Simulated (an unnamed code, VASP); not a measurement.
**One calculation of Cl, two programs**

```
CELL_PARAMETERS angstrom
12.00000 0.00000 0.00000
0.00000 12.30000 0.00000
0.00000 0.00000 12.60000
ATOMIC_POSITIONS crystal
Cl 0.50000 0.50000 0.42144
Cl 0.50000 0.50000 0.57856
```

Alike in both runs: functional LDA; k mesh 1 × 1 × 1; occupations fermi-dirac, width 0.01 eV; no spin polarisation.

The unnamed code relaxed the structure, and its values are those at the end. VASP's run is a single point on that final structure, the one shown.

|  | VASP | unnamed code |
| --- | --- | --- |
| version | VASP 6.6.1 | unnamed code |
| potentials or method | VASP PAW LDA potentials, release 64 (Cl), cutoff 520 eV | plane waves (420 eV) with PAW, scalar-relativistic |
| valence electrons in the cell | 14 | 14 |

The unnamed code gave:

| Quantity | Value |
| --- | --- |
| rms of the force components (eV/Å) | 0.000 |

Q: Estimate VASP's values.

A: rms of the force components (eV/Å): 0.098.

LDA's correlation is that of Perdew and Zunger in VASP and of Perdew and Wang (1992) in the unnamed code.
